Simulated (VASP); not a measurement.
Wanted: the native input for a VASP 6.6.1 run.

| Quantity | Value |
| --- | --- |
| Task | relaxation of cell and atoms |
| Functional | PBE |
| Potentials or basis | VASP PAW PBE potentials, release 64 (Rb_sv, Mg_sv, H) |
| Cutoff | 840 eV |
| k mesh | 12 × 12 × 6 |
| Occupations | gaussian, width 0.1 eV |
| Spin | no spin polarisation |
| Dipole correction | no |
| Further INCAR settings | ALGO = Normal; EDIFF = 1e-07; IBRION = 2; EDIFFG = -0.01; NSW = 100; ISIF = 3 |

The structure of RbMgH2 lies in POSCAR:

```
RbMgH2
1.0
    4.7214342096      0.0000000000      0.0000000000
   -2.3607171048      4.0888819678      0.0000000000
    0.0000000000      0.0000000000      8.5947739902
Rb Mg H
1 1 2
Direct
    0.0000000000      0.0000000000      0.0000000000
    0.0000000000      0.0000000000      0.5000000000
    0.3333333333      0.6666666667      0.0000000000
    0.6666666667      0.3333333333      0.0000000000
```

The cell was generated, and may not be a known phase.

These files were run (other wordings do the same):

INCAR

```
PREC     = Accurate       # precision mode
ENCUT    = 840            # plane-wave cutoff, eV
EDIFF    = 1E-7           # SCF threshold, eV
ISMEAR   = 0              # smearing method
SIGMA    = 0.1            # smearing width, eV
LREAL    = False          # projectors in reciprocal space
LASPH    = True           # aspherical terms in the spheres
NELM     = 120            # most SCF steps
ALGO     = Normal         # electronic algorithm
ISIF     = 3              # what is computed and relaxed
LWAVE    = False          # write WAVECAR
LCHARG   = False          # write CHGCAR
GGA      = PE             # functional
IBRION   = 2              # ionic algorithm
NSW      = 100            # ionic steps
EDIFFG   = -0.01          # ionic threshold
GGA_COMPAT= False        
NELMIN   = 4
```

KPOINTS

```
Automatic mesh
0
Gamma
  12 12 6
```

Potentials or basis: VASP PAW PBE potentials, release 64 (Rb_sv, Mg_sv, H).

Run with:

```bash
$ cat potpaw_PBE.64/Rb_sv/POTCAR potpaw_PBE.64/Mg_sv/POTCAR potpaw_PBE.64/H/POTCAR > POTCAR
$ mpirun -np 1 vasp_std > vasp.out
```

Results of the run:

```
Relaxed volume                        : 42.58 Å³/atom
Relaxed cell                          : a = 4.717 Å, b = 4.717 Å, c = 8.840 Å, α = 90.00°, β = 90.00°, γ = 120.00°
Space group after relaxing (to 0.1 Å) : P6/mmm (No. 191)
Energy gained by relaxing             : 0.3 meV/atom
Ionic steps                           : 8
Pressure after relaxing               : 0.0 GPa
Band gap on the k mesh                : zero (an odd number of electrons rules out a gap without spin polarisation)
```

Caveat: an odd number of electrons without spin polarisation forces a metal; a magnetic or distorted state may lie lower.

Run time: 31 min on 1 thread of Intel(R) Xeon(R) Platinum 8488C (Sapphire Rapids) (shared host), peak memory 0.82 GiB.
